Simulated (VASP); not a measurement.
# SiO2 (P3_221) in VASP: further runs

The runs below take SiO2 through single point, with PBE.

All numbers are computed with VASP 6.6.1; they aren't measurements. Logs are shortened: lines on timing, memory, paths and dates and some standing lists are left out, and cuts for length are marked.

## 1. The cell of the first run

It takes space group P3_221 (No. 154, trigonal). The conventional cell has a = 4.916 Å, b = 4.916 Å, c = 5.408 Å, α = 90.00°, β = 90.00°, γ = 120.00°. Within 2.2 Å of Si (site symmetry 2) lie 4 O at 1.62 to 1.63 Å. Within 2.2 Å of O (site symmetry 1) lie 2 Si at 1.62 to 1.63 Å.

## 2. Single point, PBE

Input file INCAR:

```
PREC = Accurate ; ENCUT = 600
EDIFF = 1E-6 ; ISMEAR = -1
SIGMA = 0.01 ; LREAL = False
LASPH = True ; NELM = 120
ALGO = Normal ; ISIF = 2
LWAVE = False ; LCHARG = True
GGA = PE ; LELF = True
LVHAR = True ; NBANDS = 34
GGA_COMPAT = False
```

Input file KPOINTS:

```
regular mesh
0
Gamma
  6 6 5
```

Input file POSCAR:

```
SiO2
1.0
    4.9163600000      0.0000000000      0.0000000000
   -2.4581800000      4.2576926541      0.0000000000
    0.0000000000      0.0000000000      5.4084000000
Si O
3 6
Direct
    0.4658963107      0.0000000000      0.6666666667
    0.0000000000      0.4658963107      0.3333333333
    0.5341036893      0.5341036893      0.0000000000
    0.4101954921      0.2742401129      0.7793988472
    0.7257598871      0.1359553792      0.4460655138
    0.8640446208      0.5898045079      0.1127321805
    0.2742401129      0.4101954921      0.2206011528
    0.1359553792      0.7257598871      0.5539344862
    0.5898045079      0.8640446208      0.8872678195
```

Potentials or basis: VASP PAW PBE potentials, release 64 (Si, O).

On the command line:

```
$ cat potpaw_PBE.64/Si/POTCAR potpaw_PBE.64/O/POTCAR > POTCAR
$ mpirun -np 1 vasp_std > vasp.out
```

OUTCAR:

```text
PREC = Accurate
   ENCUT = 600
   EDIFF = 1E-6
   ISMEAR = -1
   LREAL = False
   LASPH = True
   NELM = 120
   ISIF = 2
   GGA = PE

 ion  position               nearest neighbor table
   1  0.466  0.000  0.667-   4 1.62   8 1.62   9 1.63   5 1.63   3 3.06   3 3.06   2 3.06   2 3.06

   2  0.000  0.466  0.333-   5 1.62   7 1.62   6 1.63   8 1.63   3 3.06   3 3.06   1 3.06   1 3.06

   3  0.534  0.534  0.000-   9 1.62   6 1.62   4 1.63   7 1.63   1 3.06   1 3.06   2 3.06   2 3.06

   4  0.410  0.274  0.779-   1 1.62   3 1.63
   5  0.726  0.136  0.446-   2 1.62   1 1.63
   6  0.864  0.590  0.113-   3 1.62   2 1.63
   7  0.274  0.410  0.221-   2 1.62   3 1.63
   8  0.136  0.726  0.554-   1 1.62   2 1.63
   9  0.590  0.864  0.887-   3 1.62   1 1.63

  LATTYP: Found a hexagonal cell.
 ALAT       =     4.9163600000
 C/A-ratio  =     1.1000821746

  Lattice vectors:

 A1 = (   4.9163600000,   0.0000000000,   0.0000000000)
 A2 = (  -2.4581800000,   4.2576926541,   0.0000000000)
 A3 = (   0.0000000000,   0.0000000000,   5.4084000000)

Analysis of symmetry for initial positions (statically):
=====================================================================
 Subroutine PRICEL returns:
 Original cell was already a primitive cell.

 Routine SETGRP: Setting up the symmetry group for a
 hexagonal supercell.

 Subroutine GETGRP returns: Found  6 space group operations
 (whereof  2 operations were pure point group operations)
 out of a pool of 24 trial point group operations.

The static configuration has the point symmetry C_2 .
 The point group associated with its full space group is D_3 .

Analysis of symmetry for dynamics (positions and initial velocities):
=====================================================================
 Subroutine PRICEL returns:
 Original cell was already a primitive cell.

 Routine SETGRP: Setting up the symmetry group for a
 hexagonal supercell.

 Subroutine GETGRP returns: Found  6 space group operations
 (whereof  2 operations were pure point group operations)
 out of a pool of 24 trial point group operations.

The dynamic configuration has the point symmetry C_2 .
 The point group associated with its full space group is D_3 .

 Subroutine INISYM returns: Found  6 space group operations
 (whereof  2 operations are pure point group operations),
 and found     1 'primitive' translations

----------------------------------------------------------------------------------------

                                     Primitive cell

  volume of cell :     113.2105

  direct lattice vectors                    reciprocal lattice vectors
     4.916360000  0.000000000  0.000000000     0.203402517  0.117434498  0.000000000
    -2.458180000  4.257692654  0.000000000     0.000000000  0.234868996  0.000000000
     0.000000000  0.000000000  5.408400000     0.000000000  0.000000000  0.184897567

  length of vectors
     4.916360000  4.916360000  5.408400000     0.234868996  0.234868996  0.184897567

  position of ions in fractional coordinates (direct lattice)
     0.465896311  0.000000000  0.666666667
     1.000000000  0.465896311  0.333333333
     0.534103689  0.534103689  0.000000000
     0.410195492  0.274240113  0.779398847
     0.725759887  0.135955379  0.446065514
     0.864044621  0.589804508  0.112732180
     0.274240113  0.410195492  0.220601153
     0.135955379  0.725759887  0.553934486
     0.589804508  0.864044621  0.887267820

  ion indices of the primitive-cell ions
   primitive index   ion index
                 1           1
                 2           2
                 3           3
                 4           4
                 5           5
                 6           6
                 7           7
                 8           8
                 9           9

----------------------------------------------------------------------------------------

 KPOINTS: regular mesh

Automatic generation of k-mesh.
 Grid dimensions read from file:
 generate k-points for:    6    6    5

 Generating k-lattice:

  Cartesian coordinates                     Fractional coordinates (reciprocal lattice)
     0.033900420  0.019572416  0.000000000     0.166666667  0.000000000  0.000000000
     0.000000000  0.039144833  0.000000000     0.000000000  0.166666667  0.000000000
     0.000000000  0.000000000  0.036979513     0.000000000  0.000000000  0.200000000

  Length of vectors
     0.039144833  0.039144833  0.036979513

  Shift w.r.t. Gamma in fractional coordinates (k-lattice)
     0.000000000  0.000000000  0.000000000

 Subroutine IBZKPT returns following result:
 ===========================================

 Found     27 irreducible k-points:

 Following reciprocal coordinates:
            Coordinates               Weight
  0.000000  0.000000  0.000000      1.000000
  0.166667  0.000000  0.000000      6.000000
  0.333333  0.000000  0.000000      6.000000
  0.500000  0.000000  0.000000      3.000000
  0.166667  0.166667  0.000000      6.000000
  0.333333  0.166667  0.000000     12.000000
[... 16 lines left out ...]
  0.500000  0.000000  0.400000      6.000000
  0.166667  0.166667  0.400000     12.000000
 [... further k-points ...]
   k-points           NKPTS =     27   k-points in BZ     NKDIM =     27   number of bands    NBANDS=     34
   number of dos      NEDOS =    301   number of ions     NIONS =      9
   total plane-waves  NPLWV =  76800
   dimension x,y,z NGX =    40 NGY =   40 NGZ =   48
   dimension x,y,z NGXF=    80 NGYF=   80 NGZF=   96
   ions per type =               3   6
   NGX,Y,Z   is equivalent  to a cutoff of  13.53, 13.53, 14.75 a.u.
   NGXF,Y,Z  is equivalent  to a cutoff of  27.05, 27.05, 29.51 a.u.
 SYSTEM =  unknown system
   PREC   = accura    normal or accurate (medium, high low for compatibility)
   ISTART =      0    job   : 0-new  1-cont  2-samecut
   ICHARG =      2    charge: 1-file 2-atom 10-const
   ISPIN  =      1    spin polarized calculation?
   LNONCOLLINEAR =      F non collinear calculations
   LSORBIT =      F    spin-orbit coupling
   LASPH  =      T    aspherical Exc in radial PAW
   ENCUT  =  600.0 eV  44.10 Ry    6.64 a.u.   9.82  9.82 10.80*2*pi/ulx,y,z
   NELM   =    120;   NELMIN=  2; NELMDL= -5     # of ELM steps
   EDIFF  = 0.1E-05   stopping-criterion for ELM
   LREAL  =      F    real-space projection
   EDIFFG = 0.1E-04   stopping-criterion for IOM
   NSW    =      0    number of steps for IOM
   IBRION =     -1    ionic relax: 0-MD 1-quasi-New 2-CG
   NFREE  =      0    steps in history (QN), initial steepest desc. (CG)
   ISIF   =      2    stress and relaxation
   ISYM   =      2    0-nonsym 1-usesym 2-fastsym
   POTIM  = 0.5000    time-step for ionic-motion
   TEBEG  =    0.0;   TEEND  =   0.0 temperature during run
   PSTRESS=    0.0 pullay stress
   NELECT =      48.0000    total number of electrons
   NUPDOWN=      -1.0000    fix difference up-down
   EMIN   =  10.00;   EMAX   =-10.00  energy-range for DOS
   EFERMI =   0.00;   METHOD = LEGACY
   ISMEAR =    -1;   SIGMA  =   0.01  broadening in eV -4-tet -1-fermi 0-gaus
   EFERMI_NEDOS =   21; number of points for ismear=-14 and -15
   IALGO  =     38    algorithm
   IMIX   =      4    mixing-type and parameters
     AMIX     =   0.40;   BMIX     =  1.00
     AMIX_MAG =   1.60;   BMIX_MAG =  1.00
  volume/ion in A,a.u.               =      12.58        84.89
  Fermi-wavevector in a.u.,A,eV,Ry     =   1.229871  2.324120 20.579945  1.512583
  Thomas-Fermi vector in A             =   2.364742
   LORBIT       =      0    0 simple, 1 ext, 2 COOP (PROOUT), +10 PAW based schemes
   GGA     = PE    functional components
   LHFCALC =     F    Hartree Fock is set to
   AEXX    =    0.0000 exact exchange contribution
   IVDW    =     0    specifies the selected vdW correction
   LEPSILON=     F    determine dielectric tensor
   LRPA    =     F    only Hartree local field effects (RPA)
 non-spin polarized calculation
  energy-cutoff  :      600.00
  volume of cell :      113.21
 maximum number of plane-waves:      3799
 NGX is ok and might be reduce to    40
   NGX = 19   NGY = 19   NGZ = 21

 number of electron      47.9999989 magnetization

 Free energy of the ion-electron system (eV)
  ---------------------------------------------------
  ext. energy  EPLUGINS =         0.00000000
  ---------------------------------------------------
  free energy    TOTEN  =       -71.10623906 eV

  energy without entropy =      -71.10623906  energy(sigma->0) =      -71.10623906

 E-fermi :   1.3369     XC(G=0):  -9.2466

 val. band max:        1.1014070227   @ k =   0.3333   0.3333   0.0000
 cond. band min:       6.9475802820   @ k =   0.0000   0.0000   0.0000
 fundamental gap:      5.8461732593
 Fermi energy:         1.3369482616

 k-point     1 :       0.0000    0.0000    0.0000
  band No.  band energies     occupation
      1     -18.2226      2.00000
      2     -16.7173      2.00000
      3     -16.7173      2.00000
      4     -16.0751      2.00000
      5     -16.0751      2.00000
      6     -16.0705      2.00000
[... 26 lines left out ...]
     33      13.3872      0.00000
     34      13.3873      0.00000

 k-point     2 :       0.1667    0.0000    0.0000
  band No.  band energies     occupation
      1     -18.1411      2.00000
      2     -16.8048      2.00000
      3     -16.7070      2.00000
      4     -16.1151      2.00000
      5     -16.0905      2.00000
      6     -16.0622      2.00000
[... 26 lines left out ...]
     33      13.2427      0.00000
     34      13.4145      0.00000

 k-point     3 :       0.3333    0.0000    0.0000
  band No.  band energies     occupation
      1     -17.9221      2.00000
      2     -17.0542      2.00000
      3     -16.6852      2.00000
      4     -16.1496      2.00000
      5     -16.1130      2.00000
      6     -16.0798      2.00000
[... 26 lines left out ...]
     33      13.0752      0.00000
     34      13.3586      0.00000
[... 704 lines left out ...]
 k-point    23 :       0.5000    0.0000    0.4000
  band No.  band energies     occupation
      1     -17.6678      2.00000
      2     -17.2320      2.00000
      3     -16.7839      2.00000
      4     -16.1811      2.00000
      5     -16.1197      2.00000
      6     -16.0881      2.00000
[... 26 lines left out ...]
     33      12.4983      0.00000
     34      12.9514      0.00000

 k-point    24 :       0.1667    0.1667    0.4000
  band No.  band energies     occupation
      1     -17.7600      2.00000
      2     -17.4387      2.00000
      3     -16.4549      2.00000
      4     -16.1439      2.00000
      5     -16.1055      2.00000
      6     -16.0870      2.00000
[... 26 lines left out ...]
     33      12.7847      0.00000
     34      13.1208      0.00000

 [... further k-points ...]
[... 5 lines left out ...]
  --------------------------------------------------------------------------------------
  -------------------------------------------------------------------------------------
  Total        1.4857035      1.4857035      1.6668085     -0.0000000      0.0000000     -0.0000000
  in kB       21.0259644     21.0259644     23.5889978     -0.0000000      0.0000000     -0.0000000
  external PRESSURE =      21.8803089 kB  Pullay stress =       0.0000000 kB

 VOLUME and BASIS-vectors are now :
 -----------------------------------------------------------------------------
  energy-cutoff  :      600.00
  volume of cell :      113.21
      direct lattice vectors                 reciprocal lattice vectors
     4.916360000  0.000000000  0.000000000     0.203402517  0.117434498  0.000000000
    -2.458180000  4.257692654  0.000000000     0.000000000  0.234868996  0.000000000
     0.000000000  0.000000000  5.408400000     0.000000000  0.000000000  0.184897567

 POSITION                                       TOTAL-FORCE (eV/Angst)
 -----------------------------------------------------------------------------------
      2.29051      0.00000      3.60560        -0.012285      0.000000      0.000000
     -1.14526      1.98364      1.80280         0.006142     -0.010639      0.000000
      1.31292      2.27405      0.00000         0.006142      0.010639      0.000000
      1.34254      1.16763      4.21530         0.003791      0.003933      0.003997
      3.23389      0.57886      2.41250        -0.005302      0.001317      0.003997
      2.79811      2.51121      0.60970         0.001511     -0.005250      0.003997
      0.33993      1.74649      1.19310         0.001511      0.005250     -0.003997
     -1.11564      3.09006      2.99590         0.003791     -0.003933     -0.003997
      0.77571      3.67884      4.79870        -0.005302     -0.001317     -0.003997
 -----------------------------------------------------------------------------------
    total drift:                               -0.000001     -0.000002      0.000000

  FREE ENERGIE OF THE ION-ELECTRON SYSTEM (eV)
  ---------------------------------------------------
  free  energy   TOTEN  =       -71.1062390597 eV

  energy  without entropy=      -71.1062390597  energy(sigma->0) =      -71.10623906
```

Run time: 2.3 min. Hardware: 1 thread of Intel Xeon 8481C, shared host; peak memory 0.3 GiB.

What came out:

| Quantity | Value |
| --- | --- |
| Free energy | -71.1062 eV |
| Pressure | 2.2 GPa |
| Largest force | 0.012 eV/Å |
| Band gap on the k mesh | 5.85 eV (least direct gap 6.13 eV) |

Forces in eV/Å, atoms in the order of the input:
```
Si  -0.012  0.000  0.000
Si   0.006 -0.011  0.000
Si   0.006  0.011  0.000
O    0.004  0.004  0.004
O   -0.005  0.001  0.004
O    0.002 -0.005  0.004
O    0.002  0.005 -0.004
O    0.004 -0.004 -0.004
O   -0.005 -0.001 -0.004
```

A k mesh can miss the band edges.

## 3. Single point, PBE

Input file INCAR:

```
SYSTEM = SiO2
ALGO = Normal
EDIFF = 1E-6
ENCUT = 600
GGA = PE
GGA_COMPAT = .FALSE.
ISIF = 2
ISMEAR = -1
LASPH = .TRUE.
LCHARG = .FALSE.
LREAL = .FALSE.
LWAVE = .FALSE.
NBANDS = 34
NELM = 120
PREC = Accurate
SIGMA = 0.01
```

Input file KPOINTS:

```
k-points
0
G
  6 6 5
  0 0 0
```

Input file POSCAR:

```
SiO2
1.0
    4.9163600000      0.0000000000      0.0000000000
   -2.4581800000      4.2576926541      0.0000000000
    0.0000000000      0.0000000000      5.4084000000
Si O
3 6
Direct
    0.4658369418      0.0000000000      0.6666666667
    0.0000000000      0.4658369418      0.3333333333
    0.5341630582      0.5341630582      0.0000000000
    0.4101565706      0.2743643731      0.7792849207
    0.7256356269      0.1357921974      0.4459515874
    0.8642078026      0.5898434294      0.1126182541
    0.2743643731      0.4101565706      0.2207150793
    0.1357921974      0.7256356269      0.5540484126
    0.5898434294      0.8642078026      0.8873817459
```

Potentials or basis: VASP PAW PBE potentials, release 64 (Si, O).

On the command line:

```
$ cat potpaw_PBE.64/Si/POTCAR potpaw_PBE.64/O/POTCAR > POTCAR
$ mpirun -np 1 vasp_std > vasp.out
```

It took 2.9 min on 1 thread of Intel Xeon (Emerald Rapids), shared host; peak memory 0.3 GiB.

The run converged. Its results:

```
Free energy            : -71.1062 eV
Pressure               : 2.1 GPa
Largest force          : 0.013 eV/Å
Band gap on the k mesh : 5.84 eV (least direct gap 6.12 eV)
```

Forces on the atoms (eV/Å):
```
Si  -0.013  0.000  0.000
Si   0.007 -0.012  0.000
Si   0.007  0.012  0.000
O    0.009  0.003  0.007
O   -0.007  0.006  0.007
O   -0.002 -0.009  0.007
O   -0.002  0.009 -0.007
O    0.009 -0.003 -0.007
O   -0.007 -0.006 -0.007
```

Stress tensor (GPa, compression positive):
```
2.02 0.00 0.00
0.00 2.02 0.00
0.00 0.00 2.28
```

Levels at points of the mesh, in eV from the valence-band top:
```
           k point  band 21  band 22  band 23  band 24  band 25  band 26  band 27  band 28
(0.00, 0.00, 0.00)    -1.02    -0.82    -0.28    -0.28     5.84     9.19     9.19     9.78
(0.50, 0.00, 0.00)    -0.98    -0.70    -0.27    -0.05     8.11     8.87     9.48     9.52
```
